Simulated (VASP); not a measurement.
**BaICl: single point with PBE**

The system is BaICl, a slab with vacuum.

```
CELL_PARAMETERS angstrom
4.67707 0.00000 0.00000
-2.33853 4.05046 0.00000
0.00000 0.00000 32.22040
ATOMIC_POSITIONS crystal
Ba 0.33333 0.66667 0.28550
Cl 0.66667 0.33333 0.33418
I 0.66667 0.33333 0.21831
```

| Quantity | Value |
| --- | --- |
| Program | VASP 6.6.1 |
| Task | single point |
| Functional | PBE |
| Potentials or basis | VASP PAW PBE potentials, release 64 (Ba_sv, Cl, I) |
| Cutoff | 400 eV |
| k mesh | 6 × 6 × 1 |
| Occupations | gaussian, width 0.01 eV |
| Spin | non-collinear spin, zero start, spin-orbit coupling |
| Starting moments | [[0.0, 0.0, 0.0], [0.0, 0.0, 0.0], [0.0, 0.0, 0.0]] μB |
| Dipole correction | yes |
| Further INCAR settings | ALGO = Normal; EDIFF = 1e-06; NBANDS = 37; NELMDL = -8 |

```yaml
Largest_force: 0.075 eV/Å
Net_moment: 0.00 μB per cell
Valence_electrons_inside_the_program's_atomic_spheres: Ba 7.86; Cl 5.14; I 4.33
```

Forces on the atoms (eV/Å):
```
Ba   0.000  0.000  0.014
Cl   0.000  0.000  0.061
I    0.000  0.000 -0.075
```

Moments on the atoms (μB; x, y, z):
```
Ba  0.00 0.00 0.00
Cl  0.00 0.00 0.00
I   0.00 0.00 0.00
```

Wall time 10 min on 1 thread of AMD EPYC 7R13 Processor (Zen 3), on a shared host, peak memory 1.4 GiB.
